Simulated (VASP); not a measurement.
# HfB2 (P6/mmm) in VASP: further runs

Runs on HfB2. Level: PBEsol. Tasks: electric field gradients.

Everything below comes from runs of VASP 6.6.1. Logs are shortened: lines on timing, memory, paths and dates and some standing lists are left out, and cuts for length are marked.

### 1 The cell of the first run

Symmetry: P6/mmm, No. 191, hexagonal system. The conventional cell has a = 3.203 Å, b = 3.203 Å, c = 3.480 Å, α = 90.00°, β = 90.00°, γ = 120.00°. Within 3.5 Å of Hf (site symmetry 6/mmm) lie 12 B at 2.54 Å and 8 Hf at 3.20 to 3.48 Å. Within 2.6 Å of B (site symmetry -6m2) lie 3 B at 1.85 Å and 6 Hf at 2.54 Å.

### 2 Electric field gradients, PBEsol (equal xx and yy strain of +2 %)

File INCAR:

```
SYSTEM = HfB2
ALGO = Normal ; EDIFF = 1E-8
ENCUT = 420 ; GGA = PS
GGA_COMPAT = .False. ; ISIF = 2
ISMEAR = -1 ; LASPH = .True.
LCHARG = .False. ; LEFG = .True.
LREAL = .False. ; LWAVE = .False.
NBANDS = 15 ; NELM = 120
PREC = Accurate ; SIGMA = 0.05
```

File KPOINTS:

```
k-points
0
Gamma
  13 13 11
  0 0 0
```

File POSCAR:

```
HfB2
1.0
    3.2028001025      0.0000000000      0.0000000000
   -1.6014000513      2.7737062520      0.0000000000
    0.0000000000      0.0000000000      3.4800000000
Hf B
1 2
Direct
    0.0000000000      0.0000000000      0.0000000000
    0.3333333333      0.6666666667      0.5000000000
    0.6666666667      0.3333333333      0.5000000000
```

Potentials or basis: VASP PAW PBE potentials, release 64 (Hf_pv, B).

The run is started by

```bash
$ cat potpaw_PBE.64/Hf_pv/POTCAR potpaw_PBE.64/B/POTCAR > POTCAR
$ mpirun -np 1 vasp_std > vasp.out
```

OUTCAR:

```text
SYSTEM = HfB2
   EDIFF = 1E-8
   ENCUT = 420
   GGA = PS
   ISIF = 2
   ISMEAR = -1
   LASPH = .True.
   LREAL = .False.
   NELM = 120
   PREC = Accurate

 ion  position               nearest neighbor table
   1  0.000  0.000  0.000-   2 2.54   3 2.54   2 2.54   3 2.54   3 2.54   3 2.54   2 2.54   2 2.54
                             3 2.54   3 2.54   2 2.54   2 2.54
   2  0.333  0.667  0.500-   3 1.85   3 1.85   3 1.85   1 2.54   1 2.54   1 2.54   1 2.54   1 2.54
                             1 2.54
   3  0.667  0.333  0.500-   2 1.85   2 1.85   2 1.85   1 2.54   1 2.54   1 2.54   1 2.54   1 2.54
                             1 2.54

  LATTYP: Found a hexagonal cell.
 ALAT       =     3.2028001025
 C/A-ratio  =     1.0865492346

  Lattice vectors:

 A1 = (   3.2028001025,   0.0000000000,   0.0000000000)
 A2 = (  -1.6014000513,   2.7737062520,   0.0000000000)
 A3 = (   0.0000000000,   0.0000000000,   3.4800000000)

Analysis of symmetry for initial positions (statically):
=====================================================================
 Subroutine PRICEL returns:
 Original cell was already a primitive cell.

 Routine SETGRP: Setting up the symmetry group for a
 hexagonal supercell.

 Subroutine GETGRP returns: Found 24 space group operations
 (whereof 24 operations were pure point group operations)
 out of a pool of 24 trial point group operations.

The static configuration has the point symmetry D_6h.

Analysis of symmetry for dynamics (positions and initial velocities):
=====================================================================
 Subroutine PRICEL returns:
 Original cell was already a primitive cell.

 Routine SETGRP: Setting up the symmetry group for a
 hexagonal supercell.

 Subroutine GETGRP returns: Found 24 space group operations
 (whereof 24 operations were pure point group operations)
 out of a pool of 24 trial point group operations.

The dynamic configuration has the point symmetry D_6h.

 Subroutine INISYM returns: Found 24 space group operations
 (whereof 24 operations are pure point group operations),
[... 148 lines left out ...]
 val. band max:        7.3217326737   @ k =   0.0769  -0.0000   0.2727
 cond. band min:       7.3719579172   @ k =   0.0000   0.0000   0.4545
 fundamental gap:      0.0502252435
 Fermi energy:         7.3387502917

 k-point     1 :       0.0000    0.0000    0.0000
  band No.  band energies     occupation
      1     -23.4137      2.00000
      2     -22.9933      2.00000
      3     -22.9933      2.00000
      4      -6.2381      2.00000
      5       4.3031      2.00000
      6       4.3031      2.00000
      7       4.4005      2.00000
      8       4.6607      2.00000
      9      11.0351      0.00000
     10      11.0351      0.00000
     11      11.7252      0.00000
     12      11.8677      0.00000
     13      11.8677      0.00000
     14      11.9375      0.00000
[... 401 lines left out ...]
      2     -23.1350      2.00000
      3     -23.0240      2.00000
      4      -5.6403      2.00000
      5       3.0823      2.00000
      6       3.5373      2.00000
      7       4.2890      2.00000
      8       5.4585      2.00000
      9       9.4239      0.00000
     10       9.7719      0.00000
     11      11.6892      0.00000
     12      11.8094      0.00000
     13      12.5563      0.00000
     14      13.5768      0.00000
     15      14.2788      0.00000

 [... further k-points ...]

------------------------ aborting loop because EDIFF is reached ----------------------------------------

  FORCE on cell =-STRESS in cart. coord.  units (eV):
  Direction    XX          YY          ZZ          XY          YZ          ZX
  --------------------------------------------------------------------------------------
  -------------------------------------------------------------------------------------
  Total       -3.0997104     -3.0997104     -1.8464442      0.0000000      0.0000000      0.0000000
  in kB     -160.6431308   -160.6431308    -95.6923489      0.0000000      0.0000000      0.0000000
  external PRESSURE =    -138.9928702 kB  Pullay stress =       0.0000000 kB

 VOLUME and BASIS-vectors are now :
 -----------------------------------------------------------------------------
  energy-cutoff  :      420.00
  volume of cell :       30.92
      direct lattice vectors                 reciprocal lattice vectors
     3.202800102  0.000000000  0.000000000     0.312226792  0.180264222  0.000000000
    -1.601400051  2.773706252  0.000000000     0.000000000  0.360528444  0.000000000
     0.000000000  0.000000000  3.480000000     0.000000000  0.000000000  0.287356322

 POSITION                                       TOTAL-FORCE (eV/Angst)
 -----------------------------------------------------------------------------------
      0.00000      0.00000      0.00000        -0.000000      0.000000      0.000000
     -0.00000      1.84914      1.74000        -0.000000      0.000000      0.000000
      1.60140      0.92457      1.74000         0.000000     -0.000000      0.000000
 -----------------------------------------------------------------------------------
    total drift:                               -0.000000      0.000000      0.000000

  FREE ENERGIE OF THE ION-ELECTRON SYSTEM (eV)
  ---------------------------------------------------
  free  energy   TOTEN  =       -27.7817553733 eV

  energy  without entropy=      -27.7797681516  energy(sigma->0) =      -27.78076176

 Electric field gradients (V/A^2)
---------------------------------------------------------------------
 ion       V_xx      V_yy      V_zz      V_xy      V_xz      V_yz
---------------------------------------------------------------------
   1     -35.656   -35.655    71.310     0.000     0.000     0.000
   2      -0.297    -0.297     0.593    -0.000     0.000    -0.000
   3      -0.297    -0.297     0.593    -0.000     0.000     0.000
---------------------------------------------------------------------

 Electric field gradients after diagonalization (V/A^2)
 (convention: |V_zz| > |V_xx| > |V_yy|)
----------------------------------------------------------------------
 ion       V_xx      V_yy      V_zz     asymmetry (V_yy - V_xx)/ V_zz
----------------------------------------------------------------------
   1     -35.656   -35.655    71.310       0.000
   2      -0.297    -0.297     0.593       0.000
   3      -0.297    -0.297     0.593       0.000
----------------------------------------------------------------------

           NMR quadrupolar parameters

 Cq : quadrupolar parameter    Cq=e*Q*V_zz/h
 eta: asymmetry parameters     (V_yy - V_xx)/ V_zz
 Q  : nuclear electric quadrupole moment in mb (millibarn)
----------------------------------------------------------------------
 ion       Cq(MHz)       eta       Q (mb)
----------------------------------------------------------------------
   1       0.172       0.000       1.000
   2       0.001       0.000       1.000
   3       0.001       0.000       1.000
----------------------------------------------------------------------
```

stdout:

```text
POSCAR found type information on POSCAR HfB
 POSCAR found :  2 types and       3 ions
 scaLAPACK will be used
 -----------------------------------------------------------------------------
|                                                                             |
|                                                                             |
|     You enforced a specific xc type in the INCAR file but a different       |
|     I HOPE YOU KNOW WHAT YOU ARE DOING!                                     |
|                                                                             |
 -----------------------------------------------------------------------------

 LDA part: xc-table for (Slater+PW92), standard interpolation
 POSCAR, INCAR and KPOINTS ok, starting setup
 FFT: planning ... GRIDC
 FFT: planning ... GRID_SOFT
 FFT: planning ... GRID
 WAVECAR not read
 entering main loop
ion   1

ion   2

ion   3
```

Wall time 38 s (1 thread of Intel Xeon (Emerald Rapids), shared host); peak memory 0.17 GiB.

Results:

| Item | Value |
| --- | --- |
| Free energy | -27.7818 eV |
| Pressure | -13.9 GPa |
| Band gap on the k mesh | zero (bands 8 and 9 overlap by 0.94 eV) |
| Largest electric field gradient by atom | Hf +71.3; B +0.6 V/Å² |

Stress tensor (GPa, compression positive):
```
-16.06   0.00   0.00
  0.00 -16.06   0.00
  0.00   0.00  -9.57
```

Electric field gradients, principal values (V/Å²):
| atom | least | middle | greatest (by size) |
| --- | --- | --- | --- |
| 1 Hf | -35.655 | -35.656 | 71.310 |
| 2 B | -0.297 | -0.297 | 0.593 |
| 3 B | -0.297 | -0.297 | 0.593 |

Caveat: the cell differs from its parent crystal (equal xx and yy strain of +2 %); the stress differs along the axes, from -16 to -10 GPa; without QUAD_EFG the Cq values of the log hold for a quadrupole moment of 1 mb, not for the nuclei; the PAW data sets were made with another functional, which shifts forces and pressure a little; spin-orbit coupling is left out, which moves the levels of the heavy elements.

[end of part 1 of 3]

The gap in the log of VASP goes by the Fermi energy; the results here count the filled bands.